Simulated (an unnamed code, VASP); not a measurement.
**WS2: VASP beside the unnamed code**

INCAR

```
  ALGO = Normal
  EDIFF = 1E-7
  ENCUT = 520
  GGA = PE
  ISIF = 2
  ISMEAR = -1
  LASPH = T
  LCHARG = F
  LREAL = F
  LWAVE = F
  NBANDS = 35
  NELM = 100
  PREC = Accurate
  SIGMA = 0.05
```

Contents of KPOINTS:

```
k-points
0
Gamma
  10 10 3
```

POSCAR

```
WS2
1.0
    3.1800000000      0.0000000000      0.0000000000
   -1.5900000000      2.7539607840      0.0000000000
    0.0000000000      0.0000000000     12.5000000000
W S
2 4
Direct
    0.6704130000      0.3321320000      0.7485110000
    0.3515260000      0.6761130000      0.2481590000
    0.6505480000      0.3288460000      0.3705640000
    0.3323830000      0.6657620000      0.8697960000
    0.6835930000      0.3404960000      0.1221550000
    0.3527360000      0.6757840000      0.6264210000
```

input.yaml

```yaml
crystal:
  lattice:
    - [3.18, 0.0, 0.0]
    - [-1.59, 2.753960784, 0.0]
    - [0.0, 0.0, 12.5]
  atoms:
    - { symbol: W, position: [0.670413, 0.332132, 0.748511] }
    - { symbol: W, position: [0.351526, 0.676113, 0.248159] }
    - { symbol: S, position: [0.650548, 0.328846, 0.370564] }
    - { symbol: S, position: [0.332383, 0.665762, 0.869796] }
    - { symbol: S, position: [0.683593, 0.340496, 0.122155] }
    - { symbol: S, position: [0.352736, 0.675784, 0.626421] }
kpoints:
  mp_grid: { grid: [10, 10, 3] }
scf:
  occupations: { method: fermi_dirac, width: 0.05 }
hamiltonian:
  xc: pbe
  pseudopotentials: { kind: all_electron, lapw: { basis_error: 0.001 } }
output:
  forces: true
  stress: true
  eigenvalues: true
  populations: true
```

Change from the starting cell: atoms moved at random, drawn with an rms of 0.05 Å.

Alike in both runs: task single point; functional PBE; k mesh 10 × 10 × 3; occupations fermi-dirac, width 0.05 eV; no spin polarisation.

|  | VASP | unnamed code |
| --- | --- | --- |
| version | VASP 6.6.1 | unnamed code |
| potentials or method | VASP PAW PBE potentials, release 64 (W_sv, S), cutoff 520 eV | all-electron LAPW, scalar-relativistic |

|  | VASP | unnamed code | unnamed code less VASP |
| --- | --- | --- | --- |
| gap on the k mesh at the Fermi level (eV) | 1.13 | 1.12 | -0.011 |
| least direct gap on the mesh (eV) | 1.91 | 1.90 | -0.007 |
| pressure (GPa) | 5.2 | 5.3 | +0.10 |
| traceless stress, the component that is largest in VASP (GPa) | 3.23 | 3.22 | -0.011 |
| rms of the force components (eV/Å) | 0.584 | 0.584 | +0.0003 |

Atom by atom the forces differ by 0.000 eV/Å (rms over components). The unnamed code ran all-electron here, and VASP with PAW potentials.

Spin-orbit coupling is off throughout.

How long it took:

|  | VASP | unnamed code |
| --- | --- | --- |
| wall time | not given | 235 s |
| run on | 1 core | 4 threads |
| processor | Intel Xeon 8259CL | Intel Xeon Platinum 8259CL (Skylake/Cascade Lake) |
| launch command | `mpirun -np 1 vasp_std > vasp.out` | `dft run input.yaml --threads 4 --pin off --max-ram 12288MiB --backend cpu --events-out ev --progress --plain --runs-dir out` |

Each run was timed once on a host shared with other jobs, which can slow it. A time includes anything else that the run computed. The unnamed code was a development build. These times show the scale of the cost.
